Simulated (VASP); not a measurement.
## ZrH3: relaxation of cell and atoms with LDA

The system is ZrH3.

```
CELL_PARAMETERS angstrom
3.41000 0.00000 0.00000
0.00000 3.41000 0.00000
0.00000 0.00000 3.41000
ATOMIC_POSITIONS crystal
Zr 0.00000 0.00000 0.00000
H 0.50000 0.00000 0.00000
H 0.00000 0.00000 0.50000
H 0.00000 0.50000 0.00000
```

* Program: VASP 6.6.1
* Task: relaxation of cell and atoms
* Functional: LDA
* Potentials or basis: VASP PAW LDA potentials, release 64 (Zr_sv, H)
* Cutoff: 500 eV
* k mesh: 13 × 13 × 13
* Occupations: fermi-dirac, width 0.05 eV
* Spin: no spin polarisation
* Dipole correction: no
* Further INCAR settings: ALGO = Normal; EDIFF = 1e-07; IBRION = 2; EDIFFG = -0.03; NSW = 80; ISIF = 3

```yaml
Relaxed_volume: 13.91 Å³/atom
Relaxed_cell: a = 3.818 Å, b = 3.818 Å, c = 3.818 Å, α = 90.00°, β = 90.00°, γ = 90.00°
Space_group_after_relaxing_to_0.1_Å: Pm-3m (No. 221)
Energy_gained_by_relaxing: 368.3 meV/atom
Ionic_steps: 3
Pressure_after_relaxing: -0.2 GPa
Band_gap_on_the_k_mesh: zero (an odd number of electrons rules out a gap without spin polarisation)
```

The path:
```
step  energy change (eV)  largest force (eV/Å)  pressure (GPa)  volume (Å³)
   1              0.0000                0.0000           38.34        39.65
   2             -1.4718                0.0000            0.74        54.88
   3             -1.4732                0.0000           -0.16        55.66
```

Final structure:
```cif
data_structure
_symmetry_space_group_name_H-M 'P 1'
_symmetry_Int_Tables_number 1
_cell_length_a 3.8180
_cell_length_b 3.8180
_cell_length_c 3.8180
_cell_angle_alpha 90.000
_cell_angle_beta 90.000
_cell_angle_gamma 90.000
_cell_volume 55.66
loop_
_atom_site_label
_atom_site_type_symbol
_atom_site_fract_x
_atom_site_fract_y
_atom_site_fract_z
_atom_site_occupancy
Zr1 Zr 0.00000 0.00000 0.00000 1
H1 H 0.50000 0.00000 0.00000 1
H2 H 0.00000 0.00000 0.50000 1
H3 H 0.00000 0.50000 0.00000 1
```

Levels at points of the mesh, in eV from the Fermi level:
```tsv
k point	band 3	band 4	band 5	band 6	band 7	band 8	band 9	band 10	band 11
(0.00, 0.00, 0.00)	-27.53	-27.53	-6.71	-5.02	-5.02	2.05	2.05	2.05	6.83
```

It took 81 s on 1 thread of Intel Xeon 8481C (shared host), peak memory 0.17 GiB.

Caveat: the volume moved by over 15 % at a fixed basis, so the end points are rough; an odd number of electrons without spin polarisation forces a metal; a magnetic or distorted state may lie lower.
